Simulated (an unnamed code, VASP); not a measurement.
SrCl2: VASP beside the unnamed code

```
Sr Cl
1.0
     2.08574    1.20420    6.13505
    -2.08574    1.20420    6.13505
     0.00000   -2.40841    6.13505
Sr Cl
1 2
Direct
  0.00020 0.00020 0.00020
  0.42277 0.42277 0.42277
  0.24369 0.24369 0.24369
```

Alike in both runs: task single point; functional PBE-based screened hybrid with a share of 0.05 of exact exchange and HFSCREEN = 0.5; k mesh 4 × 4 × 4; no spin polarisation.

|  | VASP | unnamed code |
| --- | --- | --- |
| version | VASP 6.6.1 | unnamed code |
| potentials or method | VASP PAW PBE potentials, release 64 (Sr_sv, Cl) | plane waves |
| plane-wave cutoff (eV) | 400 | 420 |
| occupations | gaussian, width 0.01 eV | fixed |
| valence electrons in the cell | 24 | 24 |

The unnamed code gave:

| Quantity | Value |
| --- | --- |
| gap on the k mesh at the Fermi level (eV) | 4.47 |
| pressure (GPa) | 1.1 |
| traceless stress, the component that is largest in VASP (GPa) | -0.06 |
| rms of the force components (eV/Å) | 0.018 |

Task: Which values does VASP return?

Result: gap on the k mesh at the Fermi level (eV): 4.48; pressure (GPa): 1.2; traceless stress, the component that is largest in VASP (GPa): -0.07; rms of the force components (eV/Å): 0.007.

VASP's potentials were made for PBE, not for PBE-based screened hybrid. Atom by atom the forces differ by 0.011 eV/Å (rms over components). The unnamed code's warnings: stress exchange threshold loose, stress scf threshold loose.

The k mesh is coarse, so the values compare programs but aren't converged.

Run times:

|  | VASP | unnamed code |
| --- | --- | --- |
| wall time | not given | 23 s |
| run on | 1 core | 4 threads |
| processor | Intel Xeon Platinum 8259CL (Skylake/Cascade Lake) | Arm Neoverse N1 |
| launch command | `mpirun -np 1 vasp_std > vasp.out` | `dft run input.yaml --threads 4 --pin off --max-ram 3686MiB --backend cpu --events-out ev --progress --plain --runs-dir out` |

Each run was timed once on a shared host, so it is rough. A time includes anything else that the run computed. The unnamed code was a development build. These times show the scale of the cost.
